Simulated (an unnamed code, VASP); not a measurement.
**One calculation of Cd3HgO4, two programs**

```xyz
8
Lattice="4.8043 0.0676 -0.0309 0.0676 4.8055 -0.0112 -0.0309 -0.0112 4.6748" Properties=species:S:1:pos:R:3 pbc="T T T"
Cd    2.4261    0.1025    2.2959
Cd    2.4308    2.4646    0.0631
Cd   -0.0058    2.3957    2.3700
Hg   -0.0758   -0.0485   -0.0952
O     0.0624    2.3224   -0.0534
O     2.5093    2.4063    2.3226
O    -0.0063    0.0402    2.4242
O     2.3414    0.0405   -0.0616
```

Change from the starting cell: cell x1, atoms moved at random (sigma 0.05 Å) and cell strained at random (1.5 %), then relaxed without symmetry.

Alike in both runs: task relaxation of cell and atoms; functional PBE; k mesh 4 × 4 × 4; occupations gaussian, width 0.2 eV; no spin polarisation.

```csv
,VASP,unnamed code
version,VASP 6.6.1,unnamed code
potentials or method,"VASP PAW PBE potentials, release 64 (Cd, Hg, O)","scalar-relativistic, plane waves, PAW"
plane-wave cutoff (eV),600,420
valence electrons in the cell,72,104
```

```tsv
	VASP	unnamed code	unnamed code less VASP
gap on the k mesh at the Fermi level, each at its own relaxed structure (eV)	none	none	-
relaxed volume (Å³/atom)	14.04	13.90	-0.143
relaxed length of the cell vector where the two differ most in proportion (Å)	4.828	4.806	-0.0220
```

A gap of «none» marks a metal or a gap that the smearing closes. VASP's potentials hold 72 valence electrons a cell and the unnamed code's 104, so a difference there can come from the potentials and not from the codes.

Spin-orbit coupling is off throughout.

Time and hardware:

- unnamed code: 16 s of wall time on 4 threads of an Intel Xeon 6975P-C (Granite Rapids), started by `dft run input.yaml --threads 4 --pin off --max-ram 8192MiB --backend cpu --events-out ev --progress --plain --runs-dir out`.

Each run was timed once on a shared host, so it is rough. The unnamed code's time covers its whole relaxation, of 5 steps. The unnamed code was a development build. These times show the scale of the cost.
